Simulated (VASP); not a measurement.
# YBBr6 (P1) in VASP: single point with PBEsol

Aim: the single point of YBBr6 with PBEsol.

Everything below comes from runs of VASP 6.6.1. Logs are shortened: lines on timing, memory, paths and dates and some standing lists are left out, and cuts for length are marked.

**1. The cell of the first run**

The typed cell holds 8 atoms: a = 9.101 Å, b = 7.038 Å, c = 7.389 Å, α = 114.29°, β = 117.31°, γ = 107.21°.

**2. Single point, PBEsol**

The input, INCAR:

```
  ALGO = Normal
  EDIFF = 1E-6
  ENCUT = 520
  GGA = PS
  ISIF = 2
  ISMEAR = -1
  LASPH = T
  LCHARG = T
  LELF = T
  LREAL = F
  LVHAR = T
  LWAVE = F
  NBANDS = 38
  NELM = 80
  PREC = Accurate
  SIGMA = 0.05
```

The input, KPOINTS:

```
k-points
0
Gamma
  4 4 4
```

The input, POSCAR:

```
YBBr6
1.0
    7.0545223288      4.5769692225      3.4815904488
   -5.8375225283      3.5076355067      1.7739600462
   -0.3047212597     -7.2662183513      1.3068173660
Y B Br
1 1 6
Direct
    0.4952703853      0.5102946207      0.5339490396
    0.0199055515     -0.0396828602     -0.0954650377
    1.2887217945      0.6930605714      0.5527222700
    0.1622099155      0.9783346084      0.2223681430
    0.2449657044      0.2107570574      0.9525927889
   -0.1538545538      0.5922527330      0.5623253832
    0.8248928449      0.0538193170      0.8740803877
    0.6327629113      0.4820930770     -0.0888227871
```

Potentials or basis: VASP PAW PBE potentials, release 64 (Y_sv, B, Br).

Started as:

```bash
$ cat potpaw_PBE.64/Y_sv/POTCAR potpaw_PBE.64/B/POTCAR potpaw_PBE.64/Br/POTCAR > POTCAR
$ mpirun -np 1 vasp_std > vasp.out
```

OUTCAR:

```text
EDIFF = 1E-6
   ENCUT = 520
   GGA = PS
   ISIF = 2
   ISMEAR = -1
   LASPH = T
   LREAL = F
   NELM = 80
   PREC = Accurate

 ion  position               nearest neighbor table
   1  0.495  0.510  0.534-   3 2.59   8 2.60   4 2.88   7 2.89   6 2.96   5 2.97
   2  0.020  0.960  0.905-   4 2.02   7 2.02   5 2.03   6 2.03
   3  0.289  0.693  0.553-   1 2.59
   4  0.162  0.978  0.222-   2 2.02   1 2.88
   5  0.245  0.211  0.953-   2 2.03   1 2.97
   6  0.846  0.592  0.562-   2 2.03   1 2.96
   7  0.825  0.054  0.874-   2 2.02   1 2.89
   8  0.633  0.482  0.911-   1 2.60

  LATTYP: Found a triclinic cell.
 ALAT       =    10.1915523422
 B/A-ratio  =     2.0871017219
 C/A-ratio  =     0.7685113467
 COS(alpha) =     0.0000605673
 COS(beta)  =     0.5605634127
 COS(gamma) =     0.8081507866

  Lattice vectors:

 A1 = (  -0.6075572811,   6.4478319734,  -7.8691852270)
 A2 = ( -13.1948808785,  12.6447166089, -10.8836329956)
 A3 = (   6.1422437880,   3.7585828446,  -3.0807774122)

Analysis of symmetry for initial positions (statically):
=====================================================================
 Subroutine PRICEL returns:
 Original cell was already a primitive cell.

 Routine SETGRP: Setting up the symmetry group for a
 triclinic supercell.

 Subroutine GETGRP returns: Found  1 space group operations
 (whereof  1 operations were pure point group operations)
 out of a pool of  2 trial point group operations.

The static configuration has the point symmetry C_1 .

Analysis of symmetry for dynamics (positions and initial velocities):
=====================================================================
 Subroutine PRICEL returns:
 Original cell was already a primitive cell.

 Routine SETGRP: Setting up the symmetry group for a
 triclinic supercell.

 Subroutine GETGRP returns: Found  1 space group operations
 (whereof  1 operations were pure point group operations)
 out of a pool of  2 trial point group operations.

The dynamic configuration has the point symmetry C_1 .

 Subroutine INISYM returns: Found  1 space group operations
 (whereof  1 operations are pure point group operations),
 and found     1 'primitive' translations

----------------------------------------------------------------------------------------

                                     Primitive cell

  volume of cell :     307.1100

  direct lattice vectors                    reciprocal lattice vectors
     7.054522329  4.576969222  3.481590449     0.056897595  0.023079719  0.141596058
    -5.837522528  3.507635507  1.773960046    -0.101850346  0.033472981  0.162368535
    -0.304721260 -7.266218351  1.306817366    -0.013326788 -0.106926847  0.167571407

  length of vectors
     9.101450687  7.037550026  7.389083556     0.154335522  0.194569973  0.199226330

  position of ions in fractional coordinates (direct lattice)
     0.495270385  0.510294621  0.533949040
     0.019905552  0.960317140  0.904534962
     0.288721794  0.693060571  0.552722270
     0.162209916  0.978334608  0.222368143
     0.244965704  0.210757057  0.952592789
     0.846145446  0.592252733  0.562325383
     0.824892845  0.053819317  0.874080388
     0.632762911  0.482093077  0.911177213

  ion indices of the primitive-cell ions
   primitive index   ion index
                 1           1
                 2           2
                 3           3
                 4           4
                 5           5
                 6           6
                 7           7
                 8           8

----------------------------------------------------------------------------------------

 KPOINTS: k-points

Automatic generation of k-mesh.
 Grid dimensions read from file:
 generate k-points for:    4    4    4

 Generating k-lattice:

  Cartesian coordinates                     Fractional coordinates (reciprocal lattice)
     0.014224399  0.005769930  0.035399014     0.250000000  0.000000000  0.000000000
    -0.025462587  0.008368245  0.040592134    -0.000000000  0.250000000  0.000000000
    -0.003331697 -0.026731712  0.041892852     0.000000000 -0.000000000  0.250000000

  Length of vectors
     0.038583880  0.048642493  0.049806582

  Shift w.r.t. Gamma in fractional coordinates (k-lattice)
     0.000000000  0.000000000  0.000000000

 Subroutine IBZKPT returns following result:
 ===========================================

 Found     36 irreducible k-points:

 Following reciprocal coordinates:
            Coordinates               Weight
  0.000000  0.000000  0.000000      1.000000
  0.250000  0.000000  0.000000      2.000000
  0.500000  0.000000  0.000000      1.000000
 -0.000000  0.250000  0.000000      2.000000
  0.250000  0.250000  0.000000      2.000000
  0.500000  0.250000  0.000000      2.000000
[... 16 lines left out ...]
  0.000000 -0.250000  0.250000      2.000000
  0.250000 -0.250000  0.250000      2.000000
 [... further k-points ...]
   k-points           NKPTS =     36   k-points in BZ     NKDIM =     36   number of bands    NBANDS=     38
   number of dos      NEDOS =    301   number of ions     NIONS =      8
   total plane-waves  NPLWV = 211680
   dimension x,y,z NGX =    70 NGY =   54 NGZ =   56
   dimension x,y,z NGXF=   140 NGYF=  108 NGZF=  112
   ions per type =               1   1   6
   NGX,Y,Z   is equivalent  to a cutoff of  12.79, 12.76, 12.60 a.u.
   NGXF,Y,Z  is equivalent  to a cutoff of  25.57, 25.51, 25.20 a.u.
 SYSTEM =  unknown system
   PREC   = accura    normal or accurate (medium, high low for compatibility)
   ISTART =      0    job   : 0-new  1-cont  2-samecut
   ICHARG =      2    charge: 1-file 2-atom 10-const
   ISPIN  =      1    spin polarized calculation?
   LNONCOLLINEAR =      F non collinear calculations
   LSORBIT =      F    spin-orbit coupling
   LASPH  =      T    aspherical Exc in radial PAW
   ENCUT  =  520.0 eV  38.22 Ry    6.18 a.u.  16.92 13.09 13.74*2*pi/ulx,y,z
   NELM   =     80;   NELMIN=  2; NELMDL= -5     # of ELM steps
   EDIFF  = 0.1E-05   stopping-criterion for ELM
   LREAL  =      F    real-space projection
   EDIFFG = 0.1E-04   stopping-criterion for IOM
   NSW    =      0    number of steps for IOM
   IBRION =     -1    ionic relax: 0-MD 1-quasi-New 2-CG
   NFREE  =      0    steps in history (QN), initial steepest desc. (CG)
   ISIF   =      2    stress and relaxation
   ISYM   =      2    0-nonsym 1-usesym 2-fastsym
   POTIM  = 0.5000    time-step for ionic-motion
   TEBEG  =    0.0;   TEEND  =   0.0 temperature during run
   PSTRESS=    0.0 pullay stress
   NELECT =      56.0000    total number of electrons
   NUPDOWN=      -1.0000    fix difference up-down
   EMIN   =  10.00;   EMAX   =-10.00  energy-range for DOS
   EFERMI =   0.00;   METHOD = LEGACY
   ISMEAR =    -1;   SIGMA  =   0.05  broadening in eV -4-tet -1-fermi 0-gaus
   EFERMI_NEDOS =   21; number of points for ismear=-14 and -15
   IALGO  =     38    algorithm
   IMIX   =      4    mixing-type and parameters
     AMIX     =   0.40;   BMIX     =  1.00
     AMIX_MAG =   1.60;   BMIX_MAG =  1.00
  volume/ion in A,a.u.               =      38.39       259.06
  Fermi-wavevector in a.u.,A,eV,Ry     =   0.928338  1.754305 11.725660  0.861812
  Thomas-Fermi vector in A             =   2.054504
   LORBIT       =      0    0 simple, 1 ext, 2 COOP (PROOUT), +10 PAW based schemes
   GGA     = PS    functional components
   LHFCALC =     F    Hartree Fock is set to
   AEXX    =    0.0000 exact exchange contribution
   IVDW    =     0    specifies the selected vdW correction
   LEPSILON=     F    determine dielectric tensor
   LRPA    =     F    only Hartree local field effects (RPA)
 non-spin polarized calculation
  energy-cutoff  :      520.00
  volume of cell :      307.11
 maximum number of plane-waves:      8292
 NGX is ok and might be reduce to    70

 number of electron      56.0000005 magnetization

 Free energy of the ion-electron system (eV)
  ---------------------------------------------------
  ext. energy  EPLUGINS =         0.00000000
  ---------------------------------------------------
  free energy    TOTEN  =       -33.67020280 eV

  energy without entropy =      -33.67020280  energy(sigma->0) =      -33.67020280

 E-fermi :  -0.3659     XC(G=0):  -6.9475

 val. band max:       -1.5441965783   @ k =   0.5000   0.0000   0.5000
 cond. band min:       2.1963248641   @ k =   0.2500   0.5000   0.5000
 fundamental gap:      3.7405214423
 Fermi energy:        -0.3658998413

 k-point     1 :       0.0000    0.0000    0.0000
  band No.  band energies     occupation
      1     -42.8737      2.00000
      2     -22.9824      2.00000
      3     -22.9505      2.00000
      4     -22.9318      2.00000
      5     -16.9554      2.00000
      6     -15.7877      2.00000
[... 30 lines left out ...]
     37       4.4641      0.00000
     38       4.6832      0.00000

 k-point     2 :       0.2500    0.0000    0.0000
  band No.  band energies     occupation
      1     -42.8737      2.00000
      2     -22.9840      2.00000
      3     -22.9504      2.00000
      4     -22.9318      2.00000
      5     -16.9124      2.00000
      6     -15.8358      2.00000
[... 30 lines left out ...]
     37       4.5573      0.00000
     38       4.5998      0.00000

 k-point     3 :       0.5000    0.0000    0.0000
  band No.  band energies     occupation
      1     -42.8737      2.00000
      2     -22.9855      2.00000
      3     -22.9503      2.00000
      4     -22.9318      2.00000
      5     -16.8651      2.00000
      6     -15.8890      2.00000
[... 30 lines left out ...]
     37       4.6862      0.00000
[... 781 lines left out ...]
 k-point    23 :       0.0000   -0.2500    0.2500
  band No.  band energies     occupation
      1     -42.8737      2.00000
      2     -22.9824      2.00000
      3     -22.9506      2.00000
      4     -22.9319      2.00000
      5     -16.9492      2.00000
      6     -15.7862      2.00000
[... 30 lines left out ...]
     37       4.4295      0.00000
     38       4.6369      0.00000

 k-point    24 :       0.2500   -0.2500    0.2500
  band No.  band energies     occupation
      1     -42.8737      2.00000
      2     -22.9840      2.00000
      3     -22.9505      2.00000
      4     -22.9319      2.00000
      5     -16.9069      2.00000
      6     -15.8335      2.00000
[... 30 lines left out ...]
     37       4.4818      0.00000
     38       4.7670      0.00000

 [... further k-points ...]

------------------------ aborting loop because EDIFF is reached ----------------------------------------

  FORCE on cell =-STRESS in cart. coord.  units (eV):
  Direction    XX          YY          ZZ          XY          YZ          ZX
  --------------------------------------------------------------------------------------
  -------------------------------------------------------------------------------------
  Total        0.0972130      0.0443278      0.0249541     -0.0087432     -0.0225146      0.0006149
  in kB        0.5071555      0.2312558      0.1301841     -0.0456129     -0.1174576      0.0032077
  external PRESSURE =       0.2895318 kB  Pullay stress =       0.0000000 kB

 VOLUME and BASIS-vectors are now :
 -----------------------------------------------------------------------------
  energy-cutoff  :      520.00
  volume of cell :      307.11
      direct lattice vectors                 reciprocal lattice vectors
     7.054522329  4.576969222  3.481590449     0.056897595  0.023079719  0.141596058
    -5.837522528  3.507635507  1.773960046    -0.101850346  0.033472981  0.162368535
    -0.304721260 -7.266218351  1.306817366    -0.013326788 -0.106926847  0.167571407

 POSITION                                       TOTAL-FORCE (eV/Angst)
 -----------------------------------------------------------------------------------
      0.35233      0.17697      3.32734         0.002311      0.006556      0.004527
     -5.74108     -3.11300      2.95493         0.006540      0.002427     -0.006278
     -2.17739     -0.26373      2.95698         0.000226      0.002011      0.000437
     -4.63450      2.55830      2.59087         0.005920     -0.021971      0.006391
      0.20754     -5.06129      2.47161        -0.004947      0.012164      0.010289
      2.34051      1.86421      4.73142         0.014064      0.004638     -0.018596
      5.23870     -2.38697      4.10968        -0.024716     -0.004652      0.001907
      1.37196     -2.03367      4.24898         0.000603     -0.001172      0.001323
 -----------------------------------------------------------------------------------
    total drift:                               -0.000290     -0.000367      0.000005

  FREE ENERGIE OF THE ION-ELECTRON SYSTEM (eV)
  ---------------------------------------------------
  free  energy   TOTEN  =       -33.6702027974 eV

  energy  without entropy=      -33.6702027974  energy(sigma->0) =      -33.67020280
```

It took 6.8 min on 1 thread of Intel Xeon 6975P-C (Granite Rapids), shared host; peak memory 0.73 GiB.

What came out:

| Quantity | Value |
| --- | --- |
| Free energy | -33.6702 eV |
| Pressure | 0.0 GPa |
| Largest force | 0.025 eV/Å |
| Band gap on the k mesh | 3.74 eV (least direct gap 3.79 eV) |

Forces in eV/Å, atoms in the order of the input:
```
Y    0.002  0.007  0.005
B    0.007  0.002 -0.006
Br   0.000  0.002  0.000
Br   0.006 -0.022  0.006
Br  -0.005  0.012  0.010
Br   0.014  0.005 -0.019
Br  -0.025 -0.005  0.002
Br   0.001 -0.001  0.001
```

Levels at points of the mesh, in eV from the valence-band top:
| k point | band 25 | band 26 | band 27 | band 28 | band 29 | band 30 | band 31 | band 32 |
| --- | --- | --- | --- | --- | --- | --- | --- | --- |
| (0.00, 0.00, 0.00) | -0.65 | -0.47 | -0.20 | -0.01 | 3.90 | 4.25 | 4.65 | 4.77 |
| (0.50, 0.00, 0.00) | -0.55 | -0.40 | -0.23 | -0.10 | 3.91 | 3.99 | 4.57 | 4.94 |
| (0.00, 0.50, 0.00) | -0.60 | -0.49 | -0.36 | -0.26 | 3.95 | 4.02 | 4.66 | 5.00 |
| (0.50, 0.50, 0.00) | -0.66 | -0.27 | -0.15 | -0.12 | 3.94 | 4.17 | 4.43 | 5.14 |
| (0.00, 0.00, 0.50) | -0.56 | -0.50 | -0.18 | -0.13 | 3.94 | 4.18 | 4.68 | 4.96 |
| (0.50, 0.00, 0.50) | -0.77 | -0.48 | -0.25 | 0.00 | 3.79 | 4.19 | 4.55 | 5.08 |
| (0.00, 0.50, 0.50) | -0.68 | -0.40 | -0.23 | -0.15 | 3.84 | 4.15 | 4.52 | 5.14 |
| (0.50, 0.50, 0.50) | -0.53 | -0.42 | -0.32 | -0.13 | 3.89 | 4.01 | 4.54 | 5.04 |

Caveat: the PAW data sets were made with another functional, which shifts forces and pressure a little.
